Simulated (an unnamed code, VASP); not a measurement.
Ge: VASP beside the unnamed code

Contents of INCAR:

```
PREC = Accurate ; ENCUT = 520
EDIFF = 1E-6 ; ISMEAR = -1
SIGMA = 0.1 ; LREAL = F
LASPH = T ; NELM = 80
ALGO = Normal ; ISIF = 2
LWAVE = F ; LCHARG = T
GGA = PE ; LELF = T
LVHAR = T ; NBANDS = 21
```

The input KPOINTS:

```
Automatic mesh
0
Gamma
  19 19 11
```

File POSCAR:

```
Ge
1.0
    3.0662744565      0.0000000000      0.0000000000
   -1.5331372283      2.6554715743      0.0000000000
    0.0000000000      0.0000000000      4.7534533295
Ge
2
Direct
    0.3333333333      0.6666666667      0.2500000000
    0.6666666667      0.3333333333      0.7500000000
```

Input for the unnamed code:

```yaml
crystal:
  lattice:
    - [3.0662744565, 0.0, 0.0]
    - [-1.5331372283, 2.6554715743, 0.0]
    - [0.0, 0.0, 4.7534533295]
  atoms:
    - { symbol: Ge, position: [0.3333333333, 0.6666666667, 0.25] }
    - { symbol: Ge, position: [0.6666666667, 0.3333333333, 0.75] }
hamiltonian:
  xc: pbe
  pseudopotentials:
    kind: paw
    paw:
      Ge: "pseudopotentials/Ge.paw"
basis:
  ecutwfc: 420
  fft_grid_basis: typed
kpoints:
  mp_grid: { grid: [19, 19, 11], shift: [0, 0, 0] }
magnetization:
  spin_polarized: false
scf:
  occupations: { method: fermi_dirac, width: 0.1 }
output:
  stress: true
```

Alike in both runs: task single point; functional PBE; k mesh 19 × 19 × 11; occupations fermi-dirac, width 0.1 eV; no spin polarisation.

|  | VASP | unnamed code |
| --- | --- | --- |
| version | VASP 6.6.1 | unnamed code |
| potentials or method | VASP PAW PBE potentials, release 64 (Ge_d) | plane waves (420 eV) with PAW, scalar-relativistic |
| plane-wave cutoff (eV) | 520 | 420 |
| valence electrons in the cell | 28 | 28 |

```csv
,VASP,unnamed code,unnamed code less VASP
pressure (GPa),0.2,0.2,+0.01
"traceless stress, the component that is largest in VASP (GPa)",1.82,1.82,-0.002
```
